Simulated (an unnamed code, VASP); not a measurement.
## One calculation of Na, two programs

File INCAR:

```
SYSTEM = Na
PREC = Accurate ; ENCUT = 520
EDIFF = 1E-6 ; ISMEAR = 0
SIGMA = 0.15 ; LREAL = .FALSE.
LASPH = .TRUE. ; NELM = 60
ALGO = Fast ; ISIF = 2
LWAVE = .FALSE. ; LCHARG = .TRUE.
GGA = PS ; LELF = .TRUE.
LVHAR = .TRUE. ; NBANDS = 14
```

Contents of KPOINTS:

```
Automatic mesh
0
G
  12 12 8
  0 0 0
```

The input POSCAR:

```
Na
1.0
    3.8235060126      0.0000000000      0.0000000000
   -1.9117530063      3.3112533384      0.0000000000
    0.0000000000      0.0000000000      6.0616900000
Na
2
Direct
    0.3333333333      0.6666666667      0.2500000000
    0.6666666667      0.3333333333      0.7500000000
```

Input for the unnamed code:

```yaml
crystal:
  lattice:
    - [3.8235060126, 0.0, 0.0]
    - [-1.9117530063, 3.3112533384, 0.0]
    - [0.0, 0.0, 6.06169]
  atoms:
    - { symbol: Na, position: [0.3333333333, 0.6666666667, 0.25] }
    - { symbol: Na, position: [0.6666666667, 0.3333333333, 0.75] }
basis:
  ecutwfc: 420
kpoints:
  mp_grid: { grid: [12, 12, 8] }
hamiltonian:
  xc: pbesol
scf:
  occupations: { method: gaussian, width: 0.15 }
output:
  forces: true
  stress: true
  eigenvalues: true
```

Change from the starting cell: strain +0.015 along x and y, -0.015 along z, atoms carried along.

Alike in both runs: task single point; functional PBEsol; k mesh 12 × 12 × 8; occupations gaussian, width 0.15 eV; no spin polarisation.

|  | VASP | unnamed code |
| --- | --- | --- |
| version | VASP 6.6.1 | unnamed code |
| potentials or method | VASP PAW PBE potentials, release 64 (Na_pv) | scalar-relativistic, plane waves, PAW |
| plane-wave cutoff (eV) | 520 | 420 |
| valence electrons in the cell | 14 | 18 |

|  | VASP | unnamed code | unnamed code less VASP |
| --- | --- | --- | --- |
| gap on the k mesh at the Fermi level (eV) | none | none | - |
| pressure (GPa) | -0.4 | -0.4 | +0.02 |
| traceless stress, the component that is largest in VASP (GPa) | 0.15 | 0.15 | -0.002 |

VASP's potentials were made for PBE, not for PBEsol. A gap of «none» marks a metal or a gap that the smearing closes. VASP's potentials hold 14 valence electrons a cell and the unnamed code's 18, so a difference there can come from the potentials and not from the codes.

Cost of the runs:

|  | unnamed code | VASP |
| --- | --- | --- |
| wall time | 6.6 s | not given |
| run on | 1 thread | 1 core |
| processor | Arm Neoverse N1 | Intel Xeon 6975P-C (Granite Rapids) |
| launch command | `dft run input.yaml --threads 1 --pin off --max-ram 2560MiB --backend cpu --events-out ev --progress --plain --runs-dir out` | `mpirun -np 1 vasp_std > vasp.out` |

Each run was timed once on a shared host, so it is rough. A time includes anything else that the run computed. The unnamed code was a development build. These times show the scale of the cost.
